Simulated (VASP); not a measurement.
# TmGa3Hg3As2N4 (P3m1) in VASP: single point with PBE

Aim: the single point of TmGa3Hg3As2N4 with PBE.

All numbers are computed with VASP 6.6.1; they aren't measurements. Logs are shortened: lines on timing, memory, paths and dates and some standing lists are left out, and cuts for length are marked.

## (1) The cell of the first run

The structure is trigonal, space group P3m1 (No. 156). The conventional cell has a = 3.687 Å, b = 3.687 Å, c = 20.404 Å, α = 90.00°, β = 90.00°, γ = 120.00°. Within 3.1 Å of Tm (site symmetry 3m) lie 3 N at 2.26 Å and 3 As at 3.07 Å. Within 2.8 Å of Ga (site symmetry 3m) lie 3 N at 2.14 Å. Ga (site symmetry 3m) has 1 N at 1.86 Å and 3 As at 2.49 Å within 2.5 Å. Within 2.5 Å of Ga (site symmetry 3m) lie 1 N at 1.89 Å and 3 As at 2.47 Å. Within 3.4 Å of Hg (site symmetry 3m) lie 4 N at 2.42 to 2.74 Å and 3 Tm at 3.27 Å and 3 Ga at 3.40 Å. Hg (site symmetry 3m) has 3 N at 2.28 Å and 1 As at 2.66 Å within 3.0 Å. Hg (site symmetry 3m) has 4 N at 2.23 to 2.84 Å within 3.0 Å. Within 3.3 Å of As (site symmetry 3m) lie 3 Ga at 2.49 Å and 3 Tm at 3.07 Å.

## (2) Single point, PBE (atoms taken out)

Contents of INCAR:

```
PREC = Accurate ; ENCUT = 600
EDIFF = 1E-6 ; ISMEAR = 0
SIGMA = 0.15 ; LREAL = False
LASPH = True ; NELM = 200
ALGO = Normal ; ISIF = 2
LWAVE = False ; LCHARG = False
GGA = PE ; NBANDS = 69
GGA_COMPAT = False ; LMAXMIX = 6
```

Contents of KPOINTS:

```
regular mesh
0
Gamma
  4 4 1
```

Contents of POSCAR:

```
TmGa3Hg3As2N4
1.0
    3.6874028456      0.0000000027      0.0000000000
   -1.8437014252      3.1933845369      0.0000000000
    0.0000000000      0.0000000000     20.4037311614
Tm Ga Hg As N
1 3 3 2 4
Direct
    0.3333333333      0.6666666667      0.3086614322
    0.0000000000      0.0000000000      0.0572651562
    0.0000000000      0.0000000000      0.4801265977
    0.0000000000      0.0000000000      0.8034460969
    0.6666666667      0.3333333333      0.1869721741
    0.6666666667      0.3333333333      0.6115352396
    0.6666666667      0.3333333333      0.9291520043
    0.6666666667      0.3333333333      0.4172292823
    0.6666666667      0.3333333333      0.7416809037
    0.6666666667      0.3333333333      0.0683325802
    0.0000000000      0.0000000000      0.2715474238
    0.0000000000      0.0000000000      0.5714380773
    0.0000000000      0.0000000000      0.8962505718
```

Potentials or basis: VASP PAW PBE potentials, release 64 (Tm_3, Ga_d, Hg, As, N), 4f in core.

The run is started by

```sh
> cat potpaw_PBE.64/Tm_3/POTCAR potpaw_PBE.64/Ga_d/POTCAR potpaw_PBE.64/Hg/POTCAR potpaw_PBE.64/As/POTCAR potpaw_PBE.64/N/POTCAR > POTCAR
> mpirun -np 1 vasp_std > vasp.out
```

OUTCAR:

```text
PREC = Accurate
   ENCUT = 600
   EDIFF = 1E-6
   ISMEAR = 0
   LREAL = False
   LASPH = True
   NELM = 200
   ISIF = 2
   GGA = PE

 ion  position               nearest neighbor table
   1  0.333  0.667  0.309-  11 2.26  11 2.26  11 2.26   8 3.07   8 3.07   8 3.07   5 3.27   5 3.27
                             5 3.27
   2  0.000  0.000  0.057-  10 2.14  10 2.14  10 2.14   7 3.37   7 3.37   7 3.37   5 3.40   5 3.40
                             5 3.40
   3  0.000  0.000  0.480-  12 1.86   8 2.49   8 2.49   8 2.49
   4  0.000  0.000  0.803-  13 1.89   9 2.47   9 2.47   9 2.47   7 3.33   7 3.33   7 3.33
   5  0.667  0.333  0.187-  10 2.42  11 2.74  11 2.74  11 2.74   1 3.27   1 3.27   1 3.27   2 3.40
                             2 3.40   2 3.40
   6  0.667  0.333  0.612-  12 2.28  12 2.28  12 2.28   9 2.66
   7  0.667  0.333  0.929-  13 2.23  13 2.23  13 2.23   4 3.33   4 3.33   4 3.33   2 3.37   2 3.37
                             2 3.37
   8  0.667  0.333  0.417-   3 2.49   3 2.49   3 2.49   1 3.07   1 3.07   1 3.07
   9  0.667  0.333  0.742-   4 2.47   4 2.47   4 2.47   6 2.66
  10  0.667  0.333  0.068-   2 2.14   2 2.14   2 2.14   5 2.42
  11  0.000  0.000  0.272-   1 2.26   1 2.26   1 2.26   5 2.74   5 2.74   5 2.74
  12  0.000  0.000  0.571-   3 1.86   6 2.28   6 2.28   6 2.28
  13  0.000  0.000  0.896-   4 1.89   7 2.23   7 2.23   7 2.23

  LATTYP: Found a hexagonal cell.
 ALAT       =     3.6874028456
 C/A-ratio  =     5.5333610174

  Lattice vectors:

 A1 = (   3.6874028456,   0.0000000027,   0.0000000000)
 A2 = (  -1.8437014252,   3.1933845369,   0.0000000000)
 A3 = (   0.0000000000,   0.0000000000,  20.4037311614)

Analysis of symmetry for initial positions (statically):
=====================================================================
 Subroutine PRICEL returns:
 Original cell was already a primitive cell.

 Routine SETGRP: Setting up the symmetry group for a
 hexagonal supercell.

 Subroutine GETGRP returns: Found  6 space group operations
 (whereof  6 operations were pure point group operations)
 out of a pool of 24 trial point group operations.

The static configuration has the point symmetry C_3v.

Analysis of symmetry for dynamics (positions and initial velocities):
=====================================================================
 Subroutine PRICEL returns:
 Original cell was already a primitive cell.

 Routine SETGRP: Setting up the symmetry group for a
 hexagonal supercell.

 Subroutine GETGRP returns: Found  6 space group operations
[... 118 lines left out ...]
   EFERMI =   0.00;   METHOD = LEGACY
   ISMEAR =     0;   SIGMA  =   0.15  broadening in eV -4-tet -1-fermi 0-gaus
   EFERMI_NEDOS =   21; number of points for ismear=-14 and -15
   IALGO  =     38    algorithm
   IMIX   =      4    mixing-type and parameters
     AMIX     =   0.40;   BMIX     =  1.00
     AMIX_MAG =   1.60;   BMIX_MAG =  1.00
  volume/ion in A,a.u.               =      18.48       124.72
  Fermi-wavevector in a.u.,A,eV,Ry     =   1.276878  2.412949 22.183167  1.630417
  Thomas-Fermi vector in A             =   2.409509
   LORBIT       =      0    0 simple, 1 ext, 2 COOP (PROOUT), +10 PAW based schemes
   GGA     = PE    functional components
   LHFCALC =     F    Hartree Fock is set to
   AEXX    =    0.0000 exact exchange contribution
   IVDW    =     0    specifies the selected vdW correction
   LEPSILON=     F    determine dielectric tensor
   LRPA    =     F    only Hartree local field effects (RPA)
 non-spin polarized calculation
 Gauss-broadening in eV      SIGMA  =   0.15
  energy-cutoff  :      600.00
  volume of cell :      240.26
 maximum number of plane-waves:      8079
 NGX is ok and might be reduce to    30
   NGX = 15   NGY = 15   NGZ = 81

 number of electron     114.0000011 magnetization

 Free energy of the ion-electron system (eV)
  ---------------------------------------------------
  ext. energy  EPLUGINS =         0.00000000
  ---------------------------------------------------
  free energy    TOTEN  =       -53.50995033 eV

  energy without entropy =      -53.46745695  energy(sigma->0) =      -53.48870364

 E-fermi :   3.5198     XC(G=0): -10.3178

 val. band max:        3.4506600439   @ k =   0.0000   0.0000   0.0000
 cond. band min:       3.6821028324   @ k =   0.2500   0.0000   0.0000
 fundamental gap:      0.2314427885
 Fermi energy:         3.5198272494

 k-point     1 :       0.0000    0.0000    0.0000
  band No.  band energies     occupation
      1     -21.5635      2.00000
      2     -21.1964      2.00000
      3     -21.1964      2.00000
      4     -12.4066      2.00000
      5     -11.9003      2.00000
      6     -11.8551      2.00000
[... 277 lines left out ...]
     68       8.0533      0.00000
     69       8.4269      0.00000

------------------------ aborting loop because EDIFF is reached ----------------------------------------

  FORCE on cell =-STRESS in cart. coord.  units (eV):
  Direction    XX          YY          ZZ          XY          YZ          ZX
  --------------------------------------------------------------------------------------
  -------------------------------------------------------------------------------------
  Total        0.7576216      0.7576216      0.7275760     -0.0000000      0.0000000      0.0000000
  in kB        5.0522118      5.0522118      4.8518521     -0.0000000      0.0000000      0.0000000
  external PRESSURE =       4.9854252 kB  Pullay stress =       0.0000000 kB

 VOLUME and BASIS-vectors are now :
 -----------------------------------------------------------------------------
  energy-cutoff  :      600.00
  volume of cell :      240.26
      direct lattice vectors                 reciprocal lattice vectors
     3.687402846  0.000000003  0.000000000     0.271193586  0.156573690  0.000000000
    -1.843701425  3.193384537  0.000000000    -0.000000000  0.313147380  0.000000000
     0.000000000  0.000000000 20.403731161     0.000000000  0.000000000  0.049010644

 POSITION                                       TOTAL-FORCE (eV/Angst)
 -----------------------------------------------------------------------------------
     -0.00000      2.12892      6.29784        -0.000000      0.000000      0.033829
      0.00000      0.00000      1.16842         0.000000     -0.000000     -0.000554
      0.00000      0.00000      9.79637         0.000000      0.000000     -0.040821
      0.00000      0.00000     16.39330         0.000000      0.000000      0.064217
      1.84370      1.06446      3.81493         0.000000      0.000000      0.017855
      1.84370      1.06446     12.47760         0.000000     -0.000000      0.049191
      1.84370      1.06446     18.95817        -0.000000      0.000000      0.075980
      1.84370      1.06446      8.51303         0.000000      0.000000      0.055958
      1.84370      1.06446     15.13306         0.000000      0.000000     -0.000617
      1.84370      1.06446      1.39424        -0.000000     -0.000000     -0.072975
      0.00000      0.00000      5.54058         0.000000      0.000000     -0.050866
      0.00000      0.00000     11.65947         0.000000      0.000000     -0.019194
      0.00000      0.00000     18.28686         0.000000     -0.000000     -0.112003
 -----------------------------------------------------------------------------------
    total drift:                               -0.000001      0.000001      0.001561

  FREE ENERGIE OF THE ION-ELECTRON SYSTEM (eV)
  ---------------------------------------------------
  free  energy   TOTEN  =       -53.5099503332 eV

  energy  without entropy=      -53.4674569541  energy(sigma->0) =      -53.48870364
```

stdout:

```text
POSCAR found type information on POSCAR TmGaHgAsN
 POSCAR found :  5 types and      13 ions
 scaLAPACK will be used
 LDA part: xc-table for (Slater+PW92), standard interpolation
 POSCAR, INCAR and KPOINTS ok, starting setup
 FFT: planning ... GRIDC
 FFT: planning ... GRID_SOFT
 FFT: planning ... GRID
 WAVECAR not read
 entering main loop
```

Run time: 4.6 min. Hardware: 1 thread of Intel Xeon Platinum 8488C (Sapphire Rapids), shared host; peak memory 0.44 GiB.

Results:

```
Free energy            : -53.5100 eV
Pressure               : 0.5 GPa
Largest force          : 0.112 eV/Å
Band gap on the k mesh : zero (bands 57 and 58 overlap by 0.81 eV)
```

Forces in eV/Å, atoms in the order of the input:
```
Tm   0.000  0.000  0.034
Ga   0.000  0.000 -0.001
Ga   0.000  0.000 -0.041
Ga   0.000  0.000  0.064
Hg   0.000  0.000  0.018
Hg   0.000  0.000  0.049
Hg   0.000  0.000  0.076
As   0.000  0.000  0.056
As   0.000  0.000 -0.001
N    0.000  0.000 -0.073
N    0.000  0.000 -0.051
N    0.000  0.000 -0.019
N    0.000  0.000 -0.112
```

Caveat: the k points lie up to 0.49 Å⁻¹ apart, too coarse for converged energies and pressures of a metal; the cell differs from its parent crystal (atoms taken out); spin-orbit coupling is left out, which moves the levels of the heavy elements; the 4f electrons are frozen in the core, so they carry no moment and show no levels; the run has no spin polarisation. Spin polarisation is off, so any magnetic state and its effect on volume and gap are missing.

The gap in the log of VASP goes by the Fermi energy; the results here count the filled bands.